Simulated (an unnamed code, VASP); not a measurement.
## Two plane-wave programs on KCl

```
CELL_PARAMETERS angstrom
0.00000 3.19231 3.19231
3.19231 0.00000 3.19231
3.19231 3.19231 0.00000
ATOMIC_POSITIONS crystal
K 0.00000 0.00000 0.00000
Cl 0.50000 0.50000 0.50000
```

Alike in both runs: functional PBE; k mesh 6 × 6 × 6; occupations gaussian, width 0.02 eV; no spin polarisation.

The unnamed code relaxed the structure, and its values are those at the end. VASP's run is a single point on that final structure, the one shown.

|  | VASP | unnamed code |
| --- | --- | --- |
| version | VASP 6.6.1 | unnamed code |
| potentials or method | VASP PAW PBE potentials, release 64 (K_sv, Cl), cutoff 500 eV | scalar-relativistic, plane waves, PAW |
| valence electrons in the cell | 16 | 16 |

```csv
,VASP,unnamed code,unnamed code less VASP
gap on the k mesh at the Fermi level (eV),5.04,5.04,+0.002
least direct gap on the mesh (eV),5.04,5.04,+0.002
pressure (GPa),0.0,0.0,-0.01
```

Time and hardware:

|  | unnamed code | VASP |
| --- | --- | --- |
| wall time | 5.5 s | not given |
| run on | 1 thread | 1 core |
| processor | AMD EPYC 7R43 (Zen 3) | Intel Xeon Platinum 8488C (Sapphire Rapids) |
| launch command | `dft run input.yaml --threads 1 --pin off --max-ram 2560MiB --backend cpu --events-out ev --progress --plain --runs-dir out` | `mpirun -np 1 vasp_std > vasp.out` |

Each run was timed once on a host shared with other jobs, which can slow it. The unnamed code's time covers its whole relaxation, of 5 steps. The unnamed code was a development build. These times show the scale of the cost.
